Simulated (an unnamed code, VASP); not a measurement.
# BaS in VASP and in the unnamed code

```
CELL_PARAMETERS angstrom
0.00000 3.13577 3.13577
3.13577 0.00000 3.13577
3.13577 3.13577 0.00000
ATOMIC_POSITIONS crystal
Ba 0.00000 0.00000 0.00000
S 0.50000 0.50000 0.50000
```

Alike in both runs: functional LDA; k mesh 8 × 8 × 8; occupations fermi-dirac, width 0.02 eV; no spin polarisation.

The unnamed code relaxed the structure, and its values are those at the end. VASP's run is a single point on that final structure, the one shown.

|  | VASP | unnamed code |
| --- | --- | --- |
| version | VASP 6.6.1 | unnamed code |
| potentials or method | VASP PAW LDA potentials, release 64 (Ba_sv, S), cutoff 520 eV | PAW plane waves |
| valence electrons in the cell | 16 | 16 |

|  | VASP | unnamed code | unnamed code less VASP |
| --- | --- | --- | --- |
| gap on the k mesh at the Fermi level (eV) | 1.80 | 1.92 | +0.118 |
| pressure (GPa) | 0.8 | 0.0 | -0.77 |

LDA's correlation is that of Perdew and Zunger in VASP and of Perdew and Wang (1992) in the unnamed code.

Spin-orbit coupling is off throughout.

Time and hardware:

- unnamed code: 3.4 s of wall time on 2 threads of an Intel Xeon Platinum 8488C (Sapphire Rapids), started by `dft run input.yaml --threads 2 --pin off --max-ram 5632MiB --backend cpu --events-out ev --progress --plain --runs-dir out`.

Each time is that of a single run on a host shared with other jobs, which can slow it. The unnamed code's time covers its whole relaxation, of 5 steps. The unnamed code was a development build. These times show the scale of the cost.
